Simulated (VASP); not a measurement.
# CoO (Fm-3m) in VASP: further runs

The runs below take CoO through single point, with PBE.

All numbers are computed with VASP 6.6.1; they aren't measurements. Logs are shortened: lines on timing, memory, paths and dates and some standing lists are left out, and cuts for length are marked.

## Step 1: The cell of the first run

It takes space group Fm-3m (No. 225, cubic). The conventional cell has a = 4.046 Å, b = 4.046 Å, c = 4.046 Å, α = 90.00°, β = 90.00°, γ = 90.00°. Co (site symmetry m-3m) has 6 O at 2.02 Å within 2.7 Å. Within 2.7 Å of O (site symmetry m-3m) lie 6 Co at 2.02 Å.

## Step 2: Single point, PBE (volume scaled by 0.960)

INCAR

```
  PREC = Accurate
  ENCUT = 520
  EDIFF = 1E-6
  ISMEAR = 0
  SIGMA = 0.05
  LREAL = F
  LASPH = T
  NELM = 80
  ALGO = Normal
  ISIF = 2
  LWAVE = F
  LCHARG = T
  GGA = PE
  LELF = T
  LVHAR = T
  NBANDS = 14
```

KPOINTS

```
Automatic mesh
0
Gamma
  14 14 14
```

POSCAR

```
CoO
1.0
    0.0000000000      2.0231768845      2.0231768845
    2.0231768845      0.0000000000      2.0231768845
    2.0231768845      2.0231768845      0.0000000000
Co O
1 1
Direct
    0.0000000000      0.0000000000      0.0000000000
    0.5000000000      0.5000000000      0.5000000000
```

Potentials or basis: VASP PAW PBE potentials, release 64 (Co, O).

The run is started by

```console
cat potpaw_PBE.64/Co/POTCAR potpaw_PBE.64/O/POTCAR > POTCAR
mpirun -np 1 vasp_std > vasp.out
```

OUTCAR:

```text
PREC = Accurate
   ENCUT = 520
   EDIFF = 1E-6
   ISMEAR = 0
   LREAL = F
   LASPH = T
   NELM = 80
   ISIF = 2
   GGA = PE

 ion  position               nearest neighbor table
   1  0.000  0.000  0.000-   2 2.02   2 2.02   2 2.02   2 2.02   2 2.02   2 2.02
   2  0.500  0.500  0.500-   1 2.02   1 2.02   1 2.02   1 2.02   1 2.02   1 2.02

  LATTYP: Found a face centered cubic cell.
 ALAT       =     4.0463537690

  Lattice vectors:

 A1 = (   0.0000000000,   2.0231768845,   2.0231768845)
 A2 = (   2.0231768845,   0.0000000000,   2.0231768845)
 A3 = (   2.0231768845,   2.0231768845,   0.0000000000)

Analysis of symmetry for initial positions (statically):
=====================================================================
 Subroutine PRICEL returns:
 Original cell was already a primitive cell.

 Routine SETGRP: Setting up the symmetry group for a
 face centered cubic supercell.

 Subroutine GETGRP returns: Found 48 space group operations
 (whereof 48 operations were pure point group operations)
 out of a pool of 48 trial point group operations.

The static configuration has the point symmetry O_h .

Analysis of symmetry for dynamics (positions and initial velocities):
=====================================================================
 Subroutine PRICEL returns:
 Original cell was already a primitive cell.

 Routine SETGRP: Setting up the symmetry group for a
 face centered cubic supercell.

 Subroutine GETGRP returns: Found 48 space group operations
 (whereof 48 operations were pure point group operations)
 out of a pool of 48 trial point group operations.

The dynamic configuration has the point symmetry O_h .

 Subroutine INISYM returns: Found 48 space group operations
 (whereof 48 operations are pure point group operations),
 and found     1 'primitive' translations

----------------------------------------------------------------------------------------

                                     Primitive cell

  volume of cell :      16.5627

  direct lattice vectors                    reciprocal lattice vectors
     0.000000000  2.023176885  2.023176885    -0.247136078  0.247136078  0.247136078
     2.023176885  0.000000000  2.023176885     0.247136078 -0.247136078  0.247136078
     2.023176885  2.023176885  0.000000000     0.247136078  0.247136078 -0.247136078

  length of vectors
     2.861204189  2.861204189  2.861204189     0.428052243  0.428052243  0.428052243

  position of ions in fractional coordinates (direct lattice)
     0.000000000  0.000000000  0.000000000
     0.500000000  0.500000000  0.500000000

  ion indices of the primitive-cell ions
   primitive index   ion index
                 1           1
                 2           2

----------------------------------------------------------------------------------------

 KPOINTS: Automatic mesh

Automatic generation of k-mesh.
 Grid dimensions read from file:
 generate k-points for:   14   14   14

 Generating k-lattice:

  Cartesian coordinates                     Fractional coordinates (reciprocal lattice)
    -0.017652577  0.017652577  0.017652577     0.071428571  0.000000000  0.000000000
     0.017652577 -0.017652577  0.017652577     0.000000000  0.071428571  0.000000000
     0.017652577  0.017652577 -0.017652577     0.000000000  0.000000000  0.071428571

  Length of vectors
     0.030575160  0.030575160  0.030575160

  Shift w.r.t. Gamma in fractional coordinates (k-lattice)
     0.000000000  0.000000000  0.000000000

 Subroutine IBZKPT returns following result:
 ===========================================

 Found    104 irreducible k-points:

 Following reciprocal coordinates:
            Coordinates               Weight
  0.000000  0.000000  0.000000      1.000000
  0.071429  0.000000  0.000000      8.000000
  0.142857  0.000000  0.000000      8.000000
  0.214286  0.000000  0.000000      8.000000
  0.285714  0.000000  0.000000      8.000000
  0.357143  0.000000  0.000000      8.000000
[... 16 lines left out ...]
  0.214286  0.142857  0.000000     24.000000
  0.285714  0.142857  0.000000     24.000000
 [... further k-points ...]
   k-points           NKPTS =    104   k-points in BZ     NKDIM =    104   number of bands    NBANDS=     14
   number of dos      NEDOS =    301   number of ions     NIONS =      2
   total plane-waves  NPLWV =  13824
   dimension x,y,z NGX =    24 NGY =   24 NGZ =   24
   dimension x,y,z NGXF=    48 NGYF=   48 NGZF=   48
   ions per type =               1   1
   NGX,Y,Z   is equivalent  to a cutoff of  13.94, 13.94, 13.94 a.u.
   NGXF,Y,Z  is equivalent  to a cutoff of  27.89, 27.89, 27.89 a.u.
 SYSTEM =  unknown system
   PREC   = accura    normal or accurate (medium, high low for compatibility)
   ISTART =      0    job   : 0-new  1-cont  2-samecut
   ICHARG =      2    charge: 1-file 2-atom 10-const
   ISPIN  =      1    spin polarized calculation?
   LNONCOLLINEAR =      F non collinear calculations
   LSORBIT =      F    spin-orbit coupling
   LASPH  =      T    aspherical Exc in radial PAW
   ENCUT  =  520.0 eV  38.22 Ry    6.18 a.u.   5.32  5.32  5.32*2*pi/ulx,y,z
   NELM   =     80;   NELMIN=  2; NELMDL= -5     # of ELM steps
   EDIFF  = 0.1E-05   stopping-criterion for ELM
   LREAL  =      F    real-space projection
   EDIFFG = 0.1E-04   stopping-criterion for IOM
   NSW    =      0    number of steps for IOM
   IBRION =     -1    ionic relax: 0-MD 1-quasi-New 2-CG
   NFREE  =      0    steps in history (QN), initial steepest desc. (CG)
   ISIF   =      2    stress and relaxation
   ISYM   =      2    0-nonsym 1-usesym 2-fastsym
   POTIM  = 0.5000    time-step for ionic-motion
   TEBEG  =    0.0;   TEEND  =   0.0 temperature during run
   PSTRESS=    0.0 pullay stress
   NELECT =      15.0000    total number of electrons
   NUPDOWN=      -1.0000    fix difference up-down
   EMIN   =  10.00;   EMAX   =-10.00  energy-range for DOS
   EFERMI =   0.00;   METHOD = LEGACY
   ISMEAR =     0;   SIGMA  =   0.05  broadening in eV -4-tet -1-fermi 0-gaus
   EFERMI_NEDOS =   21; number of points for ismear=-14 and -15
   IALGO  =     38    algorithm
   IMIX   =      4    mixing-type and parameters
     AMIX     =   0.40;   BMIX     =  1.00
     AMIX_MAG =   1.60;   BMIX_MAG =  1.00
  volume/ion in A,a.u.               =       8.28        55.89
  Fermi-wavevector in a.u.,A,eV,Ry     =   1.583901  2.993139 34.133517  2.508743
  Thomas-Fermi vector in A             =   2.683601
   LORBIT       =      0    0 simple, 1 ext, 2 COOP (PROOUT), +10 PAW based schemes
   GGA     = PE    functional components
   LHFCALC =     F    Hartree Fock is set to
   AEXX    =    0.0000 exact exchange contribution
   IVDW    =     0    specifies the selected vdW correction
   LEPSILON=     F    determine dielectric tensor
   LRPA    =     F    only Hartree local field effects (RPA)
 non-spin polarized calculation
 Gauss-broadening in eV      SIGMA  =   0.05
  energy-cutoff  :      520.00
  volume of cell :       16.56
 maximum number of plane-waves:       459
 NGX is ok and might be reduce to    24
   NGX = 11   NGY = 11   NGZ = 11

 number of electron      15.0000000 magnetization

 Free energy of the ion-electron system (eV)
  ---------------------------------------------------
  ext. energy  EPLUGINS =         0.00000000
  ---------------------------------------------------
  free energy    TOTEN  =       -12.69579431 eV

  energy without entropy =      -12.69352003  energy(sigma->0) =      -12.69465717

 E-fermi :  10.1419     XC(G=0): -13.3307

 val. band max:       10.1416600665   @ k =   0.5000   0.4286   0.0000
 cond. band min:      10.1488726429   @ k =  -0.4286   0.5000   0.0714
 fundamental gap:      0.0072125764
 Fermi energy:        10.1418721349

 k-point     1 :       0.0000    0.0000    0.0000
  band No.  band energies     occupation
      1     -11.7256      2.00000
      2       6.0873      2.00000
      3       6.0873      2.00000
      4       6.0873      2.00000
      5       8.2550      2.00000
      6       8.2550      2.00000
      7       8.2550      2.00000
      8       8.7567      2.00000
      9       8.7568      2.00000
     10      12.2715      0.00000
     11      27.5746      0.00000
     12      29.9945      0.00000
     13      29.9945      0.00000
     14      29.9945      0.00000

 k-point     2 :       0.0714    0.0000    0.0000
  band No.  band energies     occupation
      1     -11.6582      2.00000
      2       5.6441      2.00000
      3       5.8438      2.00000
      4       5.8438      2.00000
      5       8.3273      2.00000
      6       8.3274      2.00000
      7       8.3789      2.00000
      8       9.0139      2.00000
      9       9.0140      2.00000
     10      12.6100      0.00000
     11      26.7595      0.00000
     12      29.8659      0.00000
     13      29.8659      0.00000
     14      30.4639      0.00000

 k-point     3 :       0.1429    0.0000    0.0000
  band No.  band energies     occupation
      1     -11.4648      2.00000
      2       4.6517      2.00000
      3       5.3230      2.00000
      4       5.3230      2.00000
      5       8.4899      2.00000
      6       8.4900      2.00000
      7       8.5996      2.00000
      8       9.6174      2.00000
      9       9.6174      2.00000
     10      13.4377      0.00000
     11      25.2313      0.00000
     12      29.3065      0.00000
     13      29.3065      0.00000
     14      31.1226      0.00000
[... 324 lines left out ...]
 k-point    23 :       0.2143    0.1429    0.0000
  band No.  band energies     occupation
      1     -11.1862      2.00000
      2       3.4205      2.00000
      3       5.1362      2.00000
      4       5.2314      2.00000
      5       7.9682      2.00000
      6       8.9314      2.00000
      7       9.1725      2.00000
      8       9.3578      2.00000
      9      10.2056      0.07159
     10      14.8384      0.00000
     11      24.6197      0.00000
     12      27.1765      0.00000
     13      28.0974      0.00000
     14      29.1034      0.00000

 k-point    24 :       0.2857    0.1429    0.0000
  band No.  band energies     occupation
      1     -10.9037      2.00000
      2       2.7308      2.00000
      3       4.5220      2.00000
      4       4.7953      2.00000
      5       8.1396      2.00000
      6       9.1259      2.00000
      7       9.3706      2.00000
      8       9.8803      2.00000
      9      10.7206      0.00000
     10      15.7081      0.00000
     11      23.3140      0.00000
     12      25.7894      0.00000
     13      27.4466      0.00000
     14      29.9241      0.00000

 [... further k-points ...]
[... 5 lines left out ...]
  --------------------------------------------------------------------------------------
  -------------------------------------------------------------------------------------
  Total        1.0578073      1.0578073      1.0578073      0.0000000      0.0000000     -0.0000000
  in kB      102.3258998    102.3258998    102.3258998      0.0000000      0.0000000     -0.0000000
  external PRESSURE =     102.3258998 kB  Pullay stress =       0.0000000 kB

 VOLUME and BASIS-vectors are now :
 -----------------------------------------------------------------------------
  energy-cutoff  :      520.00
  volume of cell :       16.56
      direct lattice vectors                 reciprocal lattice vectors
     0.000000000  2.023176885  2.023176885    -0.247136078  0.247136078  0.247136078
     2.023176885  0.000000000  2.023176885     0.247136078 -0.247136078  0.247136078
     2.023176885  2.023176885  0.000000000     0.247136078  0.247136078 -0.247136078

 POSITION                                       TOTAL-FORCE (eV/Angst)
 -----------------------------------------------------------------------------------
      0.00000      0.00000      0.00000         0.000000     -0.000000     -0.000000
      2.02318      2.02318      2.02318         0.000000      0.000000      0.000000
 -----------------------------------------------------------------------------------
    total drift:                                0.000000     -0.000000     -0.000000

  FREE ENERGIE OF THE ION-ELECTRON SYSTEM (eV)
  ---------------------------------------------------
  free  energy   TOTEN  =       -12.6957943086 eV

  energy  without entropy=      -12.6935200318  energy(sigma->0) =      -12.69465717
```

It took 23 s on 1 thread of AMD EPYC 7R13, shared host; peak memory 0.16 GiB.

Results:

```
Free energy : -12.6958 eV
Pressure    : 10.2 GPa
```

Caveat: an odd number of electrons without spin polarisation forces a metal; a magnetic or distorted state may lie lower; the run has no spin polarisation; semilocal functionals often make such compounds metallic where correlation or magnetic order opens a gap, which also shifts bond lengths. Spin polarisation is off, so any magnetic state and its effect on volume and gap are missing.

## Step 3: Single point, PBE (volume scaled by 0.980)

INCAR

```
SYSTEM = CoO
ALGO = Normal
EDIFF = 1E-6
ENCUT = 520
GGA = PE
ISIF = 2
ISMEAR = 0
LASPH = .TRUE.
LCHARG = .FALSE.
LREAL = .FALSE.
LWAVE = .FALSE.
NBANDS = 14
NELM = 100
PREC = Accurate
SIGMA = 0.05
```

KPOINTS

```
k-points
0
G
  14 14 14
  0 0 0
```

POSCAR

```
CoO
1.0
    0.0000000000      2.0371302694      2.0371302694
    2.0371302694      0.0000000000      2.0371302694
    2.0371302694      2.0371302694      0.0000000000
Co O
1 1
Direct
    0.0000000000      0.0000000000      0.0000000000
    0.5000000000      0.5000000000      0.5000000000
```

Potentials or basis: VASP PAW PBE potentials, release 64 (Co, O).

The run is started by

```console
cat potpaw_PBE.64/Co/POTCAR potpaw_PBE.64/O/POTCAR > POTCAR
mpirun -np 1 vasp_std > vasp.out
```

Wall time 24 s (1 thread of AMD EPYC 7R13, shared host); peak memory 0.16 GiB.

Results (log left out):

```yaml
Free_energy: -12.7125 eV
Pressure: 4.9 GPa
```

Levels at points of the mesh, in eV from the Fermi level:
```csv
k point,band 4,band 5,band 6,band 7,band 8,band 9,band 10,band 11,band 12,band 13
"(0.00, 0.00, 0.00)",-3.95,-1.81,-1.81,-1.81,-1.32,-1.32,2.01,17.39,19.69,19.69
"(0.50, 0.00, 0.00)",-6.37,-0.68,-0.68,-0.31,1.83,1.83,5.58,10.87,14.77,14.77
"(0.50, 0.50, 0.00)",-5.26,-3.15,-0.79,-0.31,-0.31,-0.07,7.41,10.72,12.98,17.65
```

Caveat: an odd number of electrons without spin polarisation forces a metal; a magnetic or distorted state may lie lower; the run has no spin polarisation; semilocal functionals often make such compounds metallic where correlation or magnetic order opens a gap, which also shifts bond lengths.
